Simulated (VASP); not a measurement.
Y: single point with PBEsol

Crystal: Y.

```
Y
1.0
     0.00000    2.36075    2.48500
     2.36075    0.00000    2.48500
     2.36075    2.36075    0.00000
Y
1
Cartesian
  0.0000 0.0000 0.0000
```

This cell differs from its parent crystal: strain -0.050 along x and y, +0.000 along z.

| Property | Result |
| --- | --- |
| Program | VASP 6.6.1 |
| Task | single point |
| Functional | PBEsol |
| Potentials or basis | VASP PAW PBE potentials, release 64 (Y_sv) |
| Cutoff | 520 eV |
| k mesh | 16 × 16 × 16 |
| Occupations | gaussian, width 0.15 eV |
| Spin | no spin polarisation |

```json
{
 "Pressure": "5.1 GPa",
 "Band gap on the k mesh": "zero (an odd number of electrons rules out a gap without spin polarisation)"
}
```

Stress tensor (GPa, compression positive):
```
5.73 0.00 0.00
0.00 5.73 0.00
0.00 0.00 3.90
```

Levels at points of the mesh, in eV from the Fermi level:
| k point | band 3 | band 4 | band 5 | band 6 | band 7 | band 8 |
| --- | --- | --- | --- | --- | --- | --- |
| (0.00, 0.00, 0.00) | -21.77 | -21.77 | -4.97 | 1.63 | 2.13 | 2.13 |
| (0.50, 0.00, 0.00) | -21.93 | -21.86 | -2.19 | 1.21 | 1.46 | 2.02 |
| (0.50, 0.50, 0.00) | -22.06 | -22.06 | -2.17 | -1.11 | 2.46 | 6.27 |
| (0.50, 0.00, 0.50) | -22.19 | -22.09 | -2.14 | -1.23 | 3.16 | 6.14 |

It took 4.2 min on 1 thread of Intel Xeon 8259CL, with other jobs on the host, peak memory 0.28 GiB.

Caveat: the cell differs from its parent crystal (strain -0.050 along x and y, +0.000 along z); the cell stands under pressure; the PAW data sets were made with another functional, which shifts forces and pressure a little.
